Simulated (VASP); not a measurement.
Write the native input for VASP 6.6.1 that does the following.

```yaml
Task: single point
Functional: PBE
Potentials_or_basis: VASP PAW PBE potentials, release 64 (Cd, Te, Se)
Cutoff: 500 eV
k_mesh: 3 × 3 × 3
Occupations: gaussian, width 0.15 eV
Spin: no spin polarisation
Dipole_correction: no
Further_INCAR_settings: ALGO = Normal; EDIFF = 1e-06; NBANDS = 40
```

The structure of Cd2TeSe5 lies in POSCAR:

```
Cd2TeSe5
1.0
   -3.8453284319      3.8453284319      3.4817115849
    3.8453284319     -3.8453284319      3.4817115849
    3.8453284319      3.8453284319     -3.4817115849
Cd Te Se
2 1 5
Direct
    0.2500000000      0.7500000000      0.5000000000
    0.7500000000      0.2500000000      0.5000000000
    0.0000000000      0.0000000000      0.0000000000
    0.1982333803      0.6879567986      0.8861901789
    0.6879567986      0.8017666197      0.4897234184
    0.3120432014      0.1982333803      0.5102765816
    0.8017666197      0.3120432014      0.1138098211
    0.5000000000      0.5000000000      0.0000000000
```

The cell was built from a structure type or drawn by symmetry, and may not be a known phase.

The input as run:

INCAR

```
SYSTEM = Cd2TeSe5
PREC     = Accurate       ! precision mode
ENCUT    = 500            ! plane-wave cutoff, eV
EDIFF    = 1E-6           ! SCF threshold, eV
ISMEAR   = 0              ! smearing method
SIGMA    = 0.15           ! smearing width, eV
LREAL    = .FALSE.        ! projectors in reciprocal space
LASPH    = .TRUE.         ! aspherical terms in the spheres
NELM     = 120            ! most SCF steps
ALGO     = Normal         ! electronic algorithm
ISIF     = 2              ! what is computed and relaxed
LWAVE    = .FALSE.        ! write WAVECAR
LCHARG   = .FALSE.        ! write CHGCAR
GGA      = PE             ! functional
NBANDS   = 40             ! bands
GGA_COMPAT= .FALSE.
```

KPOINTS

```
regular mesh
0
G
  3 3 3
  0 0 0
```

Potentials or basis: VASP PAW PBE potentials, release 64 (Cd, Te, Se).

Launch:

```sh
$ cat potpaw_PBE.64/Cd/POTCAR potpaw_PBE.64/Te/POTCAR potpaw_PBE.64/Se/POTCAR > POTCAR
$ mpirun -np 1 vasp_std > vasp.out
```

Results of the run:

| Item | Value |
| --- | --- |
| Pressure | 0.3 GPa |
| Largest force | 0.031 eV/Å |
| Band gap on the k mesh | zero (bands 30 and 31 overlap by 1.01 eV) |

Caveat: the k points lie up to 0.41 Å⁻¹ apart, too coarse for converged energies and pressures of a metal; spin-orbit coupling is left out, which moves the levels of the heavy elements.

Wall time 40 s on 1 thread of Intel(R) Xeon(R) Platinum 8488C (Sapphire Rapids), with other jobs on the host, peak memory 0.33 GiB.
